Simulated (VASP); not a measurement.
Here is a VASP 6.6.1 calculation.

Contents of INCAR:

```
PREC = Accurate
ENCUT = 500
EDIFF = 1E-6
ISMEAR = -5
SIGMA = 0.05
LREAL = F
LASPH = T
NELM = 120
ALGO = Normal
ISIF = 2
LWAVE = F
LCHARG = F
GGA = PS
NBANDS = 36
GGA_COMPAT = F
```

KPOINTS

```
Automatic mesh
0
Gamma
  8 4 4
```

POSCAR

```
AlGaAs2
1.0
    2.0043598368     -3.4716530740      0.0000000000
    2.0043598368      1.1572176913      6.5436546948
   -6.0130795104     -3.4716530740      0.0000000000
Al Ga As
2 2 4
Direct
    0.4820988988      0.9992932608      0.4997644203
    0.0179011012      0.9992932608      0.9997644203
    0.5318805031      0.5003898080      0.0001299360
    0.9681194969      0.5003898080      0.5001299360
    0.4704555850      0.3749921267      0.6249973756
    0.0295444150      0.3749921267      0.1249973756
    0.5187127469      0.8753278045      0.1251092682
   -0.0187127469      0.8753278045      0.6251092682
```

Potentials or basis: VASP PAW PBE potentials, release 64 (Al, Ga_d, As).

Run with:

```console
$ cat potpaw_PBE.64/Al/POTCAR potpaw_PBE.64/Ga_d/POTCAR potpaw_PBE.64/As/POTCAR > POTCAR
$ mpirun -np 1 vasp_std > vasp.out
```

Problem. Predict the band gap on the k mesh.

Solution. 0.77 eV.

Problem. What does it give for the largest force?

Solution. 0.144 eV/Å.

Problem. Estimate the pressure.

Solution. 0.1 GPa.

Forces on the atoms (eV/Å):
```
Al   0.035 -0.010 -0.006
Al   0.009  0.036 -0.006
Ga  -0.010  0.142 -0.005
Ga   0.118 -0.080 -0.005
As   0.007 -0.143  0.014
As  -0.121  0.077  0.014
As  -0.058  0.058 -0.003
As   0.021 -0.079 -0.003
```

Caveat: semilocal functionals underestimate gaps, and a narrow one can read as zero; the PAW data sets were made with another functional, which shifts forces and pressure a little. A k mesh can miss the band edges.

Cost: the PBEsol single point behind this (8 atoms in its input) needed 4.8 min (wall time) on one MPI rank of virtual AMD Turin. The host was shared, so the time is rough.
